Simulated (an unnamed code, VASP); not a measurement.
# Na: VASP beside the unnamed code

```
CELL_PARAMETERS angstrom
0.00000 2.68737 2.68737
2.68737 0.00000 2.68737
2.68737 2.68737 0.00000
ATOMIC_POSITIONS crystal
Na 0.00000 0.00000 0.00000
```

Alike in both runs: task single point; functional PBE; dispersion D3(BJ); k mesh 6 × 6 × 6; occupations gaussian, width 0.1 eV; no spin polarisation.

|  | VASP | unnamed code |
| --- | --- | --- |
| version | VASP 6.6.1 | unnamed code |
| potentials or method | VASP PAW PBE potentials, release 64 (Na_pv) | scalar-relativistic, plane waves, PAW |
| plane-wave cutoff (eV) | 500 | 420 |
| valence electrons in the cell | 7 | 9 |

|  | VASP | unnamed code | unnamed code less VASP |
| --- | --- | --- | --- |
| gap on the k mesh at the Fermi level (eV) | none | none | - |
| pressure (GPa) | -0.9 | -0.9 | +0.04 |

A gap of «none» marks a metal or a gap that the smearing closes. VASP's potentials hold 7 valence electrons a cell and the unnamed code's 9, so a difference there can come from the potentials and not from the codes.

Run times:

- unnamed code: 0.95 s of wall time on 1 thread (processor not recorded), started by `dft run input.yaml --threads 1 --pin off --max-ram 1331MiB --backend cpu --events-out ev --progress --plain --runs-dir out`.

Each time is that of a single run on a shared host, so it is rough. A time includes anything else that the run computed. The unnamed code was a development build. These times show the scale of the cost.
